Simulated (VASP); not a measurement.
# Co (P6_3/mmc) in VASP: single point with PBE

Aim: the single point of Co with PBE.

Everything below comes from runs of VASP 6.6.1. Logs are shortened: lines on timing, memory, paths and dates and some standing lists are left out, and cuts for length are marked.

### 1 The cell of the first run

Symmetry: P6_3/mmc, No. 194, hexagonal system. The conventional cell has a = 2.044 Å, b = 2.044 Å, c = 3.313 Å, α = 90.00°, β = 90.00°, γ = 120.00°. Within 2.7 Å of Co (site symmetry -6m2) lie 12 Co at 2.03 to 2.04 Å.

### 2 Single point, PBE (5.99 Å³/atom)

Input file POSCAR:

```
Co
1.0
    2.0437601365      0.0000000000      0.0000000000
   -1.0218800682      1.7699481974      0.0000000000
    0.0000000000      0.0000000000      3.3134202893
Co
2
Direct
    0.3333333333      0.6666666667      0.2500000000
    0.6666666667      0.3333333333      0.7500000000
```

Input file INCAR.step1:

```
SYSTEM = Co
PREC = Accurate
ENCUT = 510
EDIFF = 1E-6
ISMEAR = -1
SIGMA = 0.05
LREAL = .False.
LASPH = .True.
NELM = 120
ALGO = Normal
ISIF = 2
LWAVE = .False.
LCHARG = .True.
LMAXMIX = 4
GGA = PE
NBANDS = 24
GGA_COMPAT = .False.
NEDOS = 2001
LORBIT = 11
```

Input file KPOINTS.step1:

```
Automatic mesh
0
Gamma
  17 17 10
  0 0 0
```

Input file INCAR.step2:

```
SYSTEM = Co
PREC = Accurate
ENCUT = 510
EDIFF = 1E-6
ISMEAR = -5
SIGMA = 0.05
LREAL = .False.
LASPH = .True.
NELM = 120
ALGO = Normal
ISIF = 2
LWAVE = .False.
LCHARG = .False.
LMAXMIX = 4
GGA = PE
LORBIT = 10
NBANDS = 24
NEDOS = 1001
ICHARG = 11
GGA_COMPAT = .False.
```

Input file KPOINTS.step2:

```
Automatic mesh
0
Gamma
  26 26 15
  0 0 0
```

Potentials or basis: VASP PAW PBE potentials, release 64 (Co_sv).

Started as:

```bash
$ cat potpaw_PBE.64/Co_sv/POTCAR > POTCAR
$ cp INCAR.step1 INCAR
$ cp KPOINTS.step1 KPOINTS
$ mpirun -np 1 vasp_std > vasp.out
$ cp INCAR.step2 INCAR
$ cp KPOINTS.step2 KPOINTS
$ mpirun -np 1 vasp_std > vasp.out
```

OUTCAR:

```text
SYSTEM = Co
   PREC = Accurate
   ENCUT = 510
   EDIFF = 1E-6
   ISMEAR = -5
   LREAL = .False.
   LASPH = .True.
   NELM = 120
   ISIF = 2
   GGA = PE
   LORBIT = 10
   ICHARG = 11

 ion  position               nearest neighbor table
   1  0.333  0.667  0.250-   2 2.03   2 2.03   2 2.03   2 2.03   2 2.03   2 2.03
   2  0.667  0.333  0.750-   1 2.03   1 2.03   1 2.03   1 2.03   1 2.03   1 2.03

  LATTYP: Found a hexagonal cell.
 ALAT       =     2.0437601365
 C/A-ratio  =     1.6212373606

  Lattice vectors:

 A1 = (   2.0437601365,   0.0000000000,   0.0000000000)
 A2 = (  -1.0218800682,   1.7699481974,   0.0000000000)
 A3 = (   0.0000000000,   0.0000000000,   3.3134202893)

Analysis of symmetry for initial positions (statically):
=====================================================================
 Subroutine PRICEL returns:
 Original cell was already a primitive cell.

 Routine SETGRP: Setting up the symmetry group for a
 hexagonal supercell.

 Subroutine GETGRP returns: Found 24 space group operations
 (whereof 12 operations were pure point group operations)
 out of a pool of 24 trial point group operations.

The static configuration has the point symmetry D_3d.
 The point group associated with its full space group is D_6h.

Analysis of symmetry for dynamics (positions and initial velocities):
=====================================================================
 Subroutine PRICEL returns:
 Original cell was already a primitive cell.

 Routine SETGRP: Setting up the symmetry group for a
 hexagonal supercell.

 Subroutine GETGRP returns: Found 24 space group operations
 (whereof 12 operations were pure point group operations)
 out of a pool of 24 trial point group operations.

The dynamic configuration has the point symmetry D_3d.
 The point group associated with its full space group is D_6h.

 Subroutine INISYM returns: Found 24 space group operations
 (whereof 12 operations are pure point group operations),
 and found     1 'primitive' translations

----------------------------------------------------------------------------------------

                                     Primitive cell

  volume of cell :      11.9858

  direct lattice vectors                    reciprocal lattice vectors
     2.043760136  0.000000000  0.000000000     0.489294209  0.282494143  0.000000000
    -1.021880068  1.769948197  0.000000000     0.000000000  0.564988287  0.000000000
     0.000000000  0.000000000  3.313420289     0.000000000  0.000000000  0.301802945

  length of vectors
     2.043760136  2.043760136  3.313420289     0.564988287  0.564988287  0.301802945

  position of ions in fractional coordinates (direct lattice)
     0.333333333  0.666666667  0.250000000
     0.666666667  0.333333333  0.750000000

  ion indices of the primitive-cell ions
   primitive index   ion index
                 1           1
                 2           2

----------------------------------------------------------------------------------------

 KPOINTS: Automatic mesh

Automatic generation of k-mesh.
 Grid dimensions read from file:
 generate k-points for:   26   26   15

 Generating k-lattice:

  Cartesian coordinates                     Fractional coordinates (reciprocal lattice)
     0.018819008  0.010865159  0.000000000     0.038461538  0.000000000  0.000000000
     0.000000000  0.021730319  0.000000000     0.000000000  0.038461538  0.000000000
     0.000000000  0.000000000  0.020120196     0.000000000  0.000000000  0.066666667

  Length of vectors
     0.021730319  0.021730319  0.020120196

  Shift w.r.t. Gamma in fractional coordinates (k-lattice)
     0.000000000  0.000000000  0.000000000

 TETIRR: Found   9997 inequivalent tetrahedra from    60840

 Subroutine IBZKPT returns following result:
 ===========================================

 Found    560 irreducible k-points:

 Following reciprocal coordinates:
            Coordinates               Weight
  0.000000  0.000000  0.000000      1.000000
  0.038462  0.000000  0.000000      6.000000
  0.076923  0.000000  0.000000      6.000000
  0.115385 -0.000000  0.000000      6.000000
  0.153846 -0.000000  0.000000      6.000000
  0.192308  0.000000  0.000000      6.000000
[... 16 lines left out ...]
  0.346154  0.038462  0.000000     12.000000
  0.384615  0.038462  0.000000     12.000000
 [... further k-points ...]
   k-points           NKPTS =    560   k-points in BZ     NKDIM =    560   number of bands    NBANDS=     24
   number of dos      NEDOS =   1001   number of ions     NIONS =      2
   total plane-waves  NPLWV =   6144
   dimension x,y,z NGX =    16 NGY =   16 NGZ =   24
   dimension x,y,z NGXF=    32 NGYF=   32 NGZF=   48
   ions per type =               2
   NGX,Y,Z   is equivalent  to a cutoff of  13.01, 13.01, 12.04 a.u.
   NGXF,Y,Z  is equivalent  to a cutoff of  26.03, 26.03, 24.08 a.u.
 SYSTEM =  Co
   PREC   = accura    normal or accurate (medium, high low for compatibility)
   ISTART =      0    job   : 0-new  1-cont  2-samecut
   ICHARG =     11    charge: 1-file 2-atom 10-const
   ISPIN  =      1    spin polarized calculation?
   LNONCOLLINEAR =      F non collinear calculations
   LSORBIT =      F    spin-orbit coupling
   LASPH  =      T    aspherical Exc in radial PAW
   ENCUT  =  510.0 eV  37.48 Ry    6.12 a.u.   3.76  3.76  6.10*2*pi/ulx,y,z
   NELM   =    120;   NELMIN=  2; NELMDL=  0     # of ELM steps
   EDIFF  = 0.1E-05   stopping-criterion for ELM
   LREAL  =      F    real-space projection
   EDIFFG = 0.1E-04   stopping-criterion for IOM
   NSW    =      0    number of steps for IOM
   IBRION =     -1    ionic relax: 0-MD 1-quasi-New 2-CG
   NFREE  =      0    steps in history (QN), initial steepest desc. (CG)
   ISIF   =      2    stress and relaxation
   ISYM   =      2    0-nonsym 1-usesym 2-fastsym
   POTIM  = 0.5000    time-step for ionic-motion
   TEBEG  =    0.0;   TEEND  =   0.0 temperature during run
   PSTRESS=    0.0 pullay stress
   NELECT =      34.0000    total number of electrons
   NUPDOWN=      -1.0000    fix difference up-down
   EMIN   =  10.00;   EMAX   =-10.00  energy-range for DOS
   EFERMI =   0.00;   METHOD = LEGACY
   ISMEAR =    -5;   SIGMA  =   0.05  broadening in eV -4-tet -1-fermi 0-gaus
   EFERMI_NEDOS =   21; number of points for ismear=-14 and -15
   IALGO  =     38    algorithm
   IMIX   =      4    mixing-type and parameters
     AMIX     =   0.40;   BMIX     =  1.00
     AMIX_MAG =   1.60;   BMIX_MAG =  1.00
  volume/ion in A,a.u.               =       5.99        40.44
  Fermi-wavevector in a.u.,A,eV,Ry     =   2.317459  4.379363 73.071695  5.370618
  Thomas-Fermi vector in A             =   3.246086
   LORBIT       =     10    0 simple, 1 ext, 2 COOP (PROOUT), +10 PAW based schemes
   GGA     = PE    functional components
   LHFCALC =     F    Hartree Fock is set to
   AEXX    =    0.0000 exact exchange contribution
   IVDW    =     0    specifies the selected vdW correction
   LEPSILON=     F    determine dielectric tensor
   LRPA    =     F    only Hartree local field effects (RPA)
 non-spin polarized calculation
 Fermi weights with tetrahedron method with Bloechl corrections
  energy-cutoff  :      510.00
  volume of cell :       11.99
 maximum number of plane-waves:       324
 NGX is ok and might be reduce to    16

 number of electron      33.9999982 magnetization

 Free energy of the ion-electron system (eV)
  ---------------------------------------------------
  ext. energy  EPLUGINS =         0.00000000
  ---------------------------------------------------
  free energy    TOTEN  =        -5.84876027 eV

  energy without entropy =       -5.84876027  energy(sigma->0) =       -5.84876027

 E-fermi :  25.3376     XC(G=0): -18.1275

 val. band max:       25.4453319524   @ k =   0.4615   0.0385   0.4000
 cond. band min:      25.2919335997   @ k =   0.0000   0.0000   0.3333
 fundamental gap:     -0.1533983527
 Fermi energy:        25.3375659849

 k-point     1 :       0.0000    0.0000    0.0000
  band No.  band energies     occupation
      1     -71.8362      2.00000
      2     -71.1987      2.00000
      3     -36.0416      2.00000
      4     -33.9838      2.00000
      5     -33.9838      2.00000
      6     -33.7027      2.00000
[... 16 lines left out ...]
     23      55.9429      0.00000
     24      56.3787      0.00000

 k-point     2 :       0.0385    0.0000    0.0000
  band No.  band energies     occupation
      1     -71.8285      2.00000
      2     -71.1950      2.00000
      3     -36.0303      2.00000
      4     -34.0096      2.00000
      5     -33.9920      2.00000
      6     -33.7202      2.00000
[... 16 lines left out ...]
     23      55.9967      0.00000
     24      56.2632      0.00000

 k-point     3 :       0.0769    0.0000    0.0000
  band No.  band energies     occupation
      1     -71.8059      2.00000
      2     -71.1843      2.00000
      3     -35.9967      2.00000
      4     -34.0855      2.00000
      5     -34.0159      2.00000
      6     -33.7970      2.00000
[... 16 lines left out ...]
     23      55.8203      0.00000
     24      56.1417      0.00000
[... 514 lines left out ...]
 k-point    23 :       0.3462    0.0385    0.0000
  band No.  band energies     occupation
      1     -71.3461      2.00000
      2     -71.0237      2.00000
      3     -35.4595      2.00000
      4     -35.2388      2.00000
      5     -35.0914      2.00000
      6     -34.4198      2.00000
[... 16 lines left out ...]
     23      47.7425      0.00000
     24      48.2639      0.00000

 k-point    24 :       0.3846    0.0385    0.0000
  band No.  band energies     occupation
      1     -71.2888      2.00000
      2     -71.0165      2.00000
      3     -35.6009      2.00000
      4     -35.2138      2.00000
      5     -35.1270      2.00000
      6     -34.4602      2.00000
[... 16 lines left out ...]
     23      46.4675      0.00000
     24      47.4813      0.00000

 [... further k-points ...]

------------------------ aborting loop because EDIFF is reached ----------------------------------------

  FORCE on cell =-STRESS in cart. coord.  units (eV):
  Direction    XX          YY          ZZ          XY          YZ          ZX
  --------------------------------------------------------------------------------------
  -------------------------------------------------------------------------------------
  Total       35.7464749     35.7464749     35.7302180      0.0000000      0.0000000      0.0000000
  in kB     4778.3372270   4778.3372267   4776.1641198      0.0000001      0.0000000      0.0000000
  external PRESSURE =    4777.6128578 kB  Pullay stress =       0.0000000 kB

 VOLUME and BASIS-vectors are now :
 -----------------------------------------------------------------------------
  energy-cutoff  :      510.00
  volume of cell :       11.99
      direct lattice vectors                 reciprocal lattice vectors
     2.043760136  0.000000000  0.000000000     0.489294209  0.282494143  0.000000000
    -1.021880068  1.769948197  0.000000000     0.000000000  0.564988287  0.000000000
     0.000000000  0.000000000  3.313420289     0.000000000  0.000000000  0.301802945

 POSITION                                       TOTAL-FORCE (eV/Angst)
 -----------------------------------------------------------------------------------
     -0.00000      1.17997      0.82836        -0.000000     -0.000000      0.000000
      1.02188      0.58998      2.48507         0.000000      0.000000      0.000000
 -----------------------------------------------------------------------------------
    total drift:                               -0.000000      0.000000     -0.000000

  FREE ENERGIE OF THE ION-ELECTRON SYSTEM (eV)
  ---------------------------------------------------
  free  energy   TOTEN  =        -5.8487602655 eV

  energy  without entropy=       -5.8487602655  energy(sigma->0) =       -5.84876027

 total charge

# of ion       s       p       d       tot
------------------------------------------
    1        2.434   6.367   7.149  15.950
    2        2.434   6.367   7.149  15.950
--------------------------------------------------
tot          4.867  12.733  14.299  31.899
```

It took 2 min on 1 thread of AMD EPYC 7R13 (Zen 3), shared host; peak memory 0.23 GiB.

What came out:

```
Valence electrons inside the program's atomic spheres : Co 15.95
```

Levels at points of the mesh, in eV from the Fermi level:
```tsv
k point	band 13	band 14	band 15	band 16	band 17	band 18	band 19	band 20	band 21	band 22
(0.00, 0.00, 0.00)	-4.33	-3.48	-3.48	-2.57	-2.57	-0.22	0.15	0.15	13.57	25.83
(0.50, 0.00, 0.00)	-4.07	-3.90	-3.21	0.58	0.81	0.96	3.88	7.63	15.85	17.35
```

Caveat: the run has no spin polarisation. Spin polarisation is off, so any magnetic state and its effect on volume and gap are missing.
